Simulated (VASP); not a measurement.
# BP (F-43m) in VASP: single point with PBE-based global hybrid with 30 % exact exchange

Aim: the single point of BP with PBE-based global hybrid with 30 % exact exchange.

All numbers are computed with VASP 6.6.1; they aren't measurements. Logs are shortened: lines on timing, memory, paths and dates and some standing lists are left out, and cuts for length are marked.

## (1) The cell of the first run

It takes space group F-43m (No. 216, cubic). The conventional cell has a = 4.538 Å, b = 4.538 Å, c = 4.538 Å, α = 90.00°, β = 90.00°, γ = 90.00°. B (site symmetry -43m) has 4 P at 1.97 Å within 2.6 Å. Within 2.6 Å of P (site symmetry -43m) lie 4 B at 1.97 Å.

## (2) Single point, PBE-based global hybrid with 30 % exact exchange

Input file POSCAR:

```
BP
1.0
    3.2088510000      0.0000000000      0.0000000000
    1.6044255000      2.7789464830      0.0000000000
    1.6044255000      0.9263154943      2.6200158702
B P
1 1
Direct
    0.0000000000      0.0000000000      0.0000000000
    0.2500000000      0.2500000000      0.2500000000
```

Input file INCAR.step1:

```
SYSTEM = BP
PREC = Accurate
ENCUT = 420
EDIFF = 1E-5
ISMEAR = 1
SIGMA = 0.01
LREAL = .FALSE.
LASPH = .TRUE.
NELM = 120
ALGO = Normal
ISIF = 2
LWAVE = .TRUE.
LCHARG = .FALSE.
GGA = PE
NBANDS = 11
GGA_COMPAT = .FALSE.
```

Input file INCAR.step2:

```
SYSTEM = BP
PREC = Accurate
ENCUT = 420
EDIFF = 1E-6
ISMEAR = 1
SIGMA = 0.01
LREAL = .FALSE.
LASPH = .TRUE.
NELM = 120
ALGO = Normal
ISIF = 2
LWAVE = .FALSE.
LCHARG = .FALSE.
GGA = PE
LHFCALC = .TRUE.
AEXX = 0.3
PRECFOCK = Normal
ISTART = 1
NBANDS = 11
GGA_COMPAT = .FALSE.
```

Input file KPOINTS:

```
Automatic mesh
0
G
  4 4 4
  0 0 0
```

Potentials or basis: VASP PAW PBE potentials, release 64 (B, P).

Started as:

```
$ cat potpaw_PBE.64/B/POTCAR potpaw_PBE.64/P/POTCAR > POTCAR
$ cp INCAR.step1 INCAR
$ mpirun -np 1 vasp_std > vasp.out
$ cp INCAR.step2 INCAR
$ mpirun -np 1 vasp_std > vasp.out
```

OUTCAR:

```text
SYSTEM = BP
   PREC = Accurate
   ENCUT = 420
   EDIFF = 1E-6
   ISMEAR = 1
   LREAL = .FALSE.
   LASPH = .TRUE.
   NELM = 120
   ISIF = 2
   GGA = PE
   LHFCALC = .TRUE.
   AEXX = 0.3
   PRECFOCK = Normal
   ISTART = 1

 ion  position               nearest neighbor table
   1  0.000  0.000  0.000-   2 1.97   2 1.97   2 1.97   2 1.97
   2  0.250  0.250  0.250-   1 1.97   1 1.97   1 1.97   1 1.97

  LATTYP: Found a face centered cubic cell.
 ALAT       =     4.5380006039

  Lattice vectors:

 A1 = (   3.2088510000,   0.0000000000,   0.0000000000)
 A2 = (   1.6044255000,   2.7789464830,   0.0000000000)
 A3 = (   1.6044255000,   0.9263154943,   2.6200158702)

Analysis of symmetry for initial positions (statically):
=====================================================================
 Subroutine PRICEL returns:
 Original cell was already a primitive cell.

 Routine SETGRP: Setting up the symmetry group for a
 face centered cubic supercell.

 Subroutine GETGRP returns: Found 24 space group operations
 (whereof 24 operations were pure point group operations)
 out of a pool of 48 trial point group operations.

The static configuration has the point symmetry T_d .

Analysis of symmetry for dynamics (positions and initial velocities):
=====================================================================
 Subroutine PRICEL returns:
 Original cell was already a primitive cell.

 Routine SETGRP: Setting up the symmetry group for a
 face centered cubic supercell.

 Subroutine GETGRP returns: Found 24 space group operations
 (whereof 24 operations were pure point group operations)
 out of a pool of 48 trial point group operations.

The dynamic configuration has the point symmetry T_d .

 Subroutine INISYM returns: Found 24 space group operations
 (whereof 24 operations are pure point group operations),
 and found     1 'primitive' translations

----------------------------------------------------------------------------------------

                                     Primitive cell

  volume of cell :      23.3633

  direct lattice vectors                    reciprocal lattice vectors
     3.208851000  0.000000000  0.000000000     0.311638029 -0.179924300 -0.127225692
     1.604425500  2.778946483  0.000000000     0.000000000  0.359848600 -0.127225692
     1.604425500  0.926315494  2.620015870     0.000000000  0.000000000  0.381677077

  length of vectors
     3.208851000  3.208851000  3.208851000     0.381677077  0.381677077  0.381677077

  position of ions in fractional coordinates (direct lattice)
     0.000000000  0.000000000  0.000000000
     0.250000000  0.250000000  0.250000000

  ion indices of the primitive-cell ions
   primitive index   ion index
                 1           1
                 2           2

----------------------------------------------------------------------------------------

 KPOINTS: Automatic mesh

Automatic generation of k-mesh.
 Grid dimensions read from file:
 generate k-points for:    4    4    4

 Generating k-lattice:

  Cartesian coordinates                     Fractional coordinates (reciprocal lattice)
     0.077909507 -0.044981075 -0.031806423     0.250000000 -0.000000000  0.000000000
     0.000000000  0.089962150 -0.031806423     0.000000000  0.250000000  0.000000000
     0.000000000  0.000000000  0.095419269     0.000000000  0.000000000  0.250000000

  Length of vectors
     0.095419269  0.095419269  0.095419269

  Shift w.r.t. Gamma in fractional coordinates (k-lattice)
     0.000000000  0.000000000  0.000000000

 Subroutine IBZKPT returns following result:
 ===========================================

 Found      8 irreducible k-points:

 Following reciprocal coordinates:
            Coordinates               Weight
  0.000000  0.000000  0.000000      1.000000
  0.250000  0.000000  0.000000      8.000000
  0.500000  0.000000  0.000000      4.000000
  0.250000  0.250000  0.000000      6.000000
  0.500000  0.250000  0.000000     24.000000
 -0.250000  0.250000 -0.000000     12.000000
  0.500000  0.500000  0.000000      3.000000
 -0.250000  0.500000  0.250000      6.000000
   k-points           NKPTS =      8   k-points in BZ     NKDIM =     64   number of bands    NBANDS=     11
   number of dos      NEDOS =    301   number of ions     NIONS =      2
   total plane-waves  NPLWV =  13824
   dimension x,y,z NGX =    24 NGY =   24 NGZ =   24
   dimension x,y,z NGXF=    48 NGYF=   48 NGZF=   48
   ions per type =               1   1
   NGX,Y,Z   is equivalent  to a cutoff of  12.43, 12.43, 12.43 a.u.
   NGXF,Y,Z  is equivalent  to a cutoff of  24.87, 24.87, 24.87 a.u.
 SYSTEM =  BP
   PREC   = accura    normal or accurate (medium, high low for compatibility)
   ISTART =      1    job   : 0-new  1-cont  2-samecut
   ICHARG =      0    charge: 1-file 2-atom 10-const
   ISPIN  =      1    spin polarized calculation?
   LNONCOLLINEAR =      F non collinear calculations
   LSORBIT =      F    spin-orbit coupling
   LASPH  =      T    aspherical Exc in radial PAW
   ENCUT  =  420.0 eV  30.87 Ry    5.56 a.u.   5.36  5.36  5.36*2*pi/ulx,y,z
   NELM   =    120;   NELMIN=  2; NELMDL=  0     # of ELM steps
   EDIFF  = 0.1E-05   stopping-criterion for ELM
   LREAL  =      F    real-space projection
   EDIFFG = 0.1E-04   stopping-criterion for IOM
   NSW    =      0    number of steps for IOM
   IBRION =     -1    ionic relax: 0-MD 1-quasi-New 2-CG
   NFREE  =      0    steps in history (QN), initial steepest desc. (CG)
   ISIF   =      2    stress and relaxation
   ISYM   =      3    0-nonsym 1-usesym 2-fastsym
   POTIM  = 0.5000    time-step for ionic-motion
   TEBEG  =    0.0;   TEEND  =   0.0 temperature during run
   PSTRESS=    0.0 pullay stress
   NELECT =       8.0000    total number of electrons
   NUPDOWN=      -1.0000    fix difference up-down
   EMIN   =  10.00;   EMAX   =-10.00  energy-range for DOS
   EFERMI =   0.00;   METHOD = LEGACY
   ISMEAR =     1;   SIGMA  =   0.01  broadening in eV -4-tet -1-fermi 0-gaus
   EFERMI_NEDOS =   21; number of points for ismear=-14 and -15
   IALGO  =     38    algorithm
   IMIX   =      1    mixing-type and parameters
     AMIX     =   0.40;   BMIX     =  1.00
     AMIX_MAG =   1.60;   BMIX_MAG =  1.00
  volume/ion in A,a.u.               =      11.68        78.83
  Fermi-wavevector in a.u.,A,eV,Ry     =   1.145320  2.164341 17.847558  1.311758
  Thomas-Fermi vector in A             =   2.282009
   LORBIT       =      0    0 simple, 1 ext, 2 COOP (PROOUT), +10 PAW based schemes
   GGA     = PE    functional components
   LHFCALC =     T    Hartree Fock is set to
   PRECFOCK=normal    Normal, Fast or Accurate (Low or Medium for compatibility)
   ENCUT4O =  -1.0   cutoff for four orbital integrals eV
   NKREDX  =     1    reduce k-point grid by
   NKREDY  =     1    reduce k-point grid by
   NKREDZ  =     1    reduce k-point grid by
   AEXX    =    0.3000 exact exchange contribution
   HFSCREEN=    0.0000 screening length (either q_TF or 0.3 A-1)
   HFSCREENC=   0.0000 screening length for correlation (either q_TF or 0.3 A-1)
   ENCUTFOCK=  -1.0 apply spherical cutoff to Coloumb kernel
   IVDW    =     0    specifies the selected vdW correction
   LEPSILON=     F    determine dielectric tensor
   LRPA    =     F    only Hartree local field effects (RPA)
 non-spin polarized calculation
 Methfessel and Paxton  Order N= 1 SIGMA  =   0.01
  energy-cutoff  :      420.00
  volume of cell :       23.36
 maximum number of plane-waves:       465
 NGX is ok and might be reduce to    24

 number of electron       8.0000000 magnetization

 Free energy of the ion-electron system (eV)
  ---------------------------------------------------
  ext. energy  EPLUGINS =         0.00000000
  ---------------------------------------------------
  free energy    TOTEN  =       -16.24849396 eV

  energy without entropy =      -16.24849396  energy(sigma->0) =      -16.24849396

 E-fermi :   6.5079     XC(G=0):  -8.1354

 val. band max:        6.4295509192   @ k =   0.0000   0.0000   0.0000
 cond. band min:       9.6277111826   @ k =   0.5000   0.5000   0.0000
 fundamental gap:      3.1981602634
 Fermi energy:         6.5078855010

 k-point     1 :       0.0000    0.0000    0.0000
  band No.  band energies     occupation
      1     -10.9966      2.00000
      2       6.4296      2.00000
      3       6.4296      2.00000
      4       6.4296      2.00000
      5      11.9364      0.00000
      6      11.9364      0.00000
      7      11.9364      0.00000
      8      16.4013      0.00000
      9      20.2322      0.00000
     10      21.1250      0.00000
     11      21.1250      0.00000

 k-point     2 :       0.2500    0.0000    0.0000
  band No.  band energies     occupation
      1      -9.7593      2.00000
      2       1.0245      2.00000
      3       5.2048      2.00000
      4       5.2048      2.00000
      5      12.5860      0.00000
      6      13.4197      0.00000
      7      13.4197      0.00000
      8      18.7074      0.00000
      9      19.8557      0.00000
     10      19.8557      0.00000
     11      21.9148      0.00000

 k-point     3 :       0.5000    0.0000    0.0000
  band No.  band energies     occupation
      1      -7.2630      2.00000
      2      -3.7618      2.00000
      3       4.4584      2.00000
      4       4.4584      2.00000
      5      12.3681      0.00000
      6      13.3340      0.00000
      7      13.3340      0.00000
      8      19.0185      0.00000
      9      23.9325      0.00000
     10      23.9325      0.00000
     11      23.9961      0.00000

 k-point     4 :       0.2500    0.2500    0.0000
  band No.  band energies     occupation
      1      -9.3369      2.00000
      2       2.2869      2.00000
      3       3.4003      2.00000
      4       3.4003      2.00000
      5      10.1717      0.00000
      6      13.5099      0.00000
      7      16.6891      0.00000
      8      16.6891      0.00000
      9      21.3753      0.00000
     10      22.8443      0.00000
     11      24.4751      0.00000

 k-point     5 :       0.5000    0.2500    0.0000
  band No.  band energies     occupation
      1      -6.8093      2.00000
      2      -2.2674      2.00000
      3       1.1284      2.00000
      4       2.8673      2.00000
      5      10.9346      0.00000
      6      15.1231      0.00000
      7      17.1192      0.00000
      8      17.3613      0.00000
      9      22.4888      0.00000
     10      24.0816      0.00000
     11      26.7439      0.00000

 k-point     6 :      -0.2500    0.2500   -0.0000
  band No.  band energies     occupation
      1      -7.8271      2.00000
      2      -0.8688      2.00000
      3       0.6219      2.00000
      4       4.2827      2.00000
      5      12.3976      0.00000
      6      15.2534      0.00000
      7      16.3041      0.00000
      8      17.8089      0.00000
      9      18.7676      0.00000
     10      21.9084      0.00000
     11      26.9041      0.00000

 k-point     7 :       0.5000    0.5000    0.0000
  band No.  band energies     occupation
      1      -5.4938      2.00000
      2      -3.3374      2.00000
      3       1.8141      2.00000
      4       1.8141      2.00000
      5       9.6277      0.00000
      6       9.9750      0.00000
      7      21.6019      0.00000
      8      21.6019      0.00000
      9      24.7462      0.00000
     10      26.1733      0.00000
     11      27.3134      0.00000

 k-point     8 :      -0.2500    0.5000    0.2500
  band No.  band energies     occupation
      1      -5.1872      2.00000
      2      -2.7653      2.00000
      3       0.1468      2.00000
      4       0.3715      2.00000
      5      13.9445      0.00000
      6      15.3698      0.00000
      7      16.2088      0.00000
      8      16.4018      0.00000
      9      22.2462      0.00000
     10      25.6912      0.00000
     11      25.8462      0.00000

------------------------ aborting loop because EDIFF is reached ----------------------------------------

  FORCE on cell =-STRESS in cart. coord.  units (eV):
  Direction    XX          YY          ZZ          XY          YZ          ZX
  --------------------------------------------------------------------------------------
  -------------------------------------------------------------------------------------
  Total       -0.2784559     -0.2784559     -0.2784559     -0.0000000      0.0000000     -0.0000000
  in kB      -19.0956006    -19.0956006    -19.0956006     -0.0000000      0.0000000     -0.0000000
  external PRESSURE =     -19.0956006 kB  Pullay stress =       0.0000000 kB

 VOLUME and BASIS-vectors are now :
 -----------------------------------------------------------------------------
  energy-cutoff  :      420.00
  volume of cell :       23.36
      direct lattice vectors                 reciprocal lattice vectors
     3.208851000  0.000000000  0.000000000     0.311638029 -0.179924300 -0.127225692
     1.604425500  2.778946483  0.000000000     0.000000000  0.359848600 -0.127225692
     1.604425500  0.926315494  2.620015870     0.000000000  0.000000000  0.381677077

 POSITION                                       TOTAL-FORCE (eV/Angst)
 -----------------------------------------------------------------------------------
      0.00000      0.00000      0.00000         0.000000     -0.000000     -0.000000
      1.60443      0.92632      0.65500        -0.000000      0.000000      0.000000
 -----------------------------------------------------------------------------------
    total drift:                                0.000001      0.000000      0.000000

  FREE ENERGIE OF THE ION-ELECTRON SYSTEM (eV)
  ---------------------------------------------------
  free  energy   TOTEN  =       -16.2484939614 eV

  energy  without entropy=      -16.2484939614  energy(sigma->0) =      -16.24849396
```

It took 63 s on 1 thread of Intel Xeon 8481C, shared host; peak memory 0.14 GiB.

What came out:

```
Free energy            : -16.2485 eV
Pressure               : -1.9 GPa
Band gap on the k mesh : 3.20 eV (least direct gap 5.51 eV)
```

Levels at points of the mesh, in eV from the valence-band top:
| k point | band 1 | band 2 | band 3 | band 4 | band 5 | band 6 | band 7 | band 8 |
| --- | --- | --- | --- | --- | --- | --- | --- | --- |
| (0.00, 0.00, 0.00) | -17.43 | 0.00 | 0.00 | 0.00 | 5.51 | 5.51 | 5.51 | 9.97 |
| (0.50, 0.00, 0.00) | -13.69 | -10.19 | -1.97 | -1.97 | 5.94 | 6.90 | 6.90 | 12.59 |
| (0.50, 0.50, 0.00) | -11.92 | -9.77 | -4.62 | -4.62 | 3.20 | 3.55 | 15.17 | 15.17 |

Caveat: the k points lie up to 0.60 Å⁻¹ apart; the PAW data sets were made with another functional, which shifts forces and pressure a little.
